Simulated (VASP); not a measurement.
A run of VASP 6.6.1 is set up as follows.

INCAR

```
PREC     = Accurate       # precision mode
ENCUT    = 520            # plane-wave cutoff, eV
EDIFF    = 1E-7           # SCF threshold, eV
ISMEAR   = 0              # smearing method
SIGMA    = 0.05           # smearing width, eV
LREAL    = Auto         
LASPH    = T              # aspherical terms in the spheres
NELM     = 60             # most SCF steps
ALGO     = Normal         # electronic algorithm
ISIF     = 2              # what is computed and relaxed
LWAVE    = F              # write WAVECAR
LCHARG   = F              # write CHGCAR
GGA      = PE             # functional
IVDW     = 12             # dispersion correction
IBRION   = 2              # ionic algorithm
NSW      = 80             # ionic steps
EDIFFG   = -0.03          # ionic threshold
LUSENCCL = F
```

The input KPOINTS:

```
regular mesh
0
Gamma
  2 2 2
```

File POSCAR:

```
Ba7Ti8O24
1.0
    8.0708400000      0.0000000000      0.0000000000
    0.0000000000      8.0708400000      0.0000000000
    0.0000000000      0.0000000000      8.0708400000
Ba Ti O
7 8 24
Direct
    0.0000000000      0.0000000000      0.0000000000
    0.5000000000      0.0000000000      0.5000000000
    0.0000000000      0.5000000000      0.0000000000
    0.0000000000      0.5000000000      0.5000000000
    0.5000000000      0.0000000000      0.0000000000
    0.5000000000      0.5000000000      0.0000000000
    0.5000000000      0.5000000000      0.5000000000
    0.2500000000      0.2500000000      0.2500000000
    0.2500000000      0.2500000000      0.7500000000
    0.2500000000      0.7500000000      0.2500000000
    0.2500000000      0.7500000000      0.7500000000
    0.7500000000      0.2500000000      0.2500000000
    0.7500000000      0.2500000000      0.7500000000
    0.7500000000      0.7500000000      0.2500000000
    0.7500000000      0.7500000000      0.7500000000
    0.2500000000      0.2500000000      0.0000000000
    0.0000000000      0.2500000000      0.2500000000
    0.2500000000      0.0000000000      0.2500000000
    0.2500000000      0.2500000000      0.5000000000
    0.0000000000      0.2500000000      0.7500000000
    0.2500000000      0.0000000000      0.7500000000
    0.2500000000      0.7500000000      0.0000000000
    0.0000000000      0.7500000000      0.2500000000
    0.2500000000      0.5000000000      0.2500000000
    0.2500000000      0.7500000000      0.5000000000
    0.0000000000      0.7500000000      0.7500000000
    0.2500000000      0.5000000000      0.7500000000
    0.7500000000      0.2500000000      0.0000000000
    0.5000000000      0.2500000000      0.2500000000
    0.7500000000      0.0000000000      0.2500000000
    0.7500000000      0.2500000000      0.5000000000
    0.5000000000      0.2500000000      0.7500000000
    0.7500000000      0.0000000000      0.7500000000
    0.7500000000      0.7500000000      0.0000000000
    0.5000000000      0.7500000000      0.2500000000
    0.7500000000      0.5000000000      0.2500000000
    0.7500000000      0.7500000000      0.5000000000
    0.5000000000      0.7500000000      0.7500000000
    0.7500000000      0.5000000000      0.7500000000
```

Potentials or basis: VASP PAW PBE potentials, release 64 (Ba_sv, Ti_sv, O).

Run with:

```bash
$ cat potpaw_PBE.64/Ba_sv/POTCAR potpaw_PBE.64/Ti_sv/POTCAR potpaw_PBE.64/O/POTCAR > POTCAR
$ mpirun -np 1 vasp_std > vasp.out
```

(1) What does it give for the band gap on the k mesh?

(2) Estimate the energy gained by relaxing.

(3) Estimate the dispersion energy per atom.

## Answers

(1) zero (bands 155 and 156 overlap by 0.48 eV).

(2) 13.6 meV/atom.

(3) -0.239 eV.

Caveat: the k points lie up to 0.39 Å⁻¹ apart; spin-orbit coupling is left out, which moves the levels of the heavy elements; semilocal functionals often make such compounds metallic where correlation or magnetic order opens a gap, which also shifts bond lengths.

Cost: the PBE+D3(BJ) relaxation behind this (39 atoms in its input) took 11 min of wall time on one NVIDIA H100 GPU, with one MPI rank of Intel Xeon Platinum 8481C (Sapphire Rapids). The host and GPU were shared with other jobs, which can slow a run.
